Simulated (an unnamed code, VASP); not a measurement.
One calculation of Si, two programs

File INCAR:

```
SYSTEM = Si
ALGO     = Normal         ! electronic algorithm
DIPOL    = 0.5 0.5 0.500
EDIFF    = 1E-7           ! SCF threshold, eV
ENCUT    = 520            ! plane-wave cutoff, eV
GGA      = CA             ! functional
IDIPOL   = 3            
ISIF     = 2              ! what is computed and relaxed
ISMEAR   = 0              ! smearing method
LASPH    = .TRUE.         ! aspherical terms in the spheres
LCHARG   = .TRUE.         ! write CHGCAR
LDIPOL   = .TRUE.       
LELF     = .TRUE.         ! ELF
LREAL    = .FALSE.        ! projectors in reciprocal space
LVACPOTAV= .TRUE.       
LVHAR    = .TRUE.       
LWAVE    = .FALSE.        ! write WAVECAR
NBANDS   = 11             ! bands
NELM     = 100            ! most SCF steps
PREC     = Accurate       ! precision mode
SIGMA    = 0.1            ! smearing width, eV
```

KPOINTS

```
k-points
0
G
  15 15 1
  0 0 0
```

POSCAR

```
Si
1.0
    3.8920000000      0.0000000000      0.0000000000
   -1.9460000000      3.3705708715      0.0000000000
    0.0000000000      0.0000000000     28.0000000000
Si
2
Direct
    0.3333333333      0.6666666667      0.5153035714
    0.6666666667      0.3333333333      0.4846964286
```

Input for the unnamed code:

```yaml
crystal:
  lattice:
    - [3.892, 0.0, 0.0]
    - [-1.946, 3.3705708715, 0.0]
    - [0.0, 0.0, 28.0]
  atoms:
    - { symbol: Si, position: [0.3333333333, 0.6666666667, 0.5153035714] }
    - { symbol: Si, position: [0.6666666667, 0.3333333333, 0.4846964286] }
  periodic: [true, true, false]
basis:
  ecutwfc: 420
kpoints:
  mp_grid: { grid: [15, 15, 1] }
hamiltonian:
  xc: lda
  pseudopotentials: { kind: paw, paw: { folder: soft_1 } }
scf:
  occupations: { method: gaussian, width: 0.1 }
output:
  forces: true
  stress: true
  eigenvalues: true
```

Alike in both runs: task single point; functional LDA; k mesh 15 × 15 × 1; occupations gaussian, width 0.1 eV; no spin polarisation.

```csv
,VASP,unnamed code
version,VASP 6.6.1,unnamed code
potentials or method,"VASP PAW LDA potentials, release 64 (Si)","scalar-relativistic, plane waves, PAW"
plane-wave cutoff (eV),520,420
valence electrons in the cell,8,8
```

|  | VASP | unnamed code | unnamed code less VASP |
| --- | --- | --- | --- |
| gap on the k mesh at the Fermi level (eV) | none | none | - |
| rms of the force components (eV/Å) | 0.979 | 0.977 | -0.0017 |
| work function, face that differs most (eV) | 4.80 | 4.79 | -0.010 |

The unnamed code warns that its potentials were made for another functional, while VASP's fit it. LDA's correlation is that of Perdew and Zunger in VASP and of Perdew and Wang (1992) in the unnamed code. Atom by atom the forces differ by 0.002 eV/Å (rms over components). A gap of «none» marks a metal or a gap that the smearing closes.

How long it took:

- unnamed code: 5.6 s of wall time on 1 thread of an Arm Neoverse V1, started by `dft run input.yaml --threads 1 --pin off --max-ram 3072MiB --backend cpu --events-out ev --progress --plain --runs-dir out`.

Each time is that of a single run on a host shared with other jobs, which can slow it. A run may also have computed things that aren't shown. The unnamed code was a development build. These times show the scale of the cost.
